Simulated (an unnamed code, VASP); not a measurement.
## Two plane-wave programs on Al

```
Al
1.0
    -1.63896    1.63896    1.59122
     1.63896   -1.63896    1.59122
     1.63896    1.63896   -1.59122
Al
1
Direct
  0.00000 0.00000 0.00000
```

Change from the starting cell: strain +0.030 along x and y, +0.000 along z, atoms carried along.

Alike in both runs: task single point; functional PBEsol; k mesh 20 × 20 × 20; occupations gaussian, width 0.15 eV; no spin polarisation.

```csv
,VASP,unnamed code
version,VASP 6.6.1,unnamed code
potentials or method,"VASP PAW PBE potentials, release 64 (Al)","scalar-relativistic, plane waves, PAW"
plane-wave cutoff (eV),520,420
valence electrons in the cell,3,3
```

```csv
,VASP,unnamed code,unnamed code less VASP
gap on the k mesh at the Fermi level (eV),none,none,-
pressure (GPa),-2.1,-2.1,-0.05
"traceless stress, the component that is largest in VASP (GPa)",-0.62,-0.62,+0.003
```

VASP's potentials were made for PBE, not for PBEsol. A gap of «none» marks a metal or a gap that the smearing closes.

Run times:

- unnamed code: 3.1 s of wall time on 1 thread of an Intel Xeon Platinum 8488C (Sapphire Rapids), started by `dft run input.yaml --threads 1 --pin off --max-ram 2560MiB --backend cpu --events-out ev --progress --plain --runs-dir out`.

Each run was timed once on a host shared with other jobs, which can slow it. A run may also have computed things that aren't shown. The unnamed code was a development build.
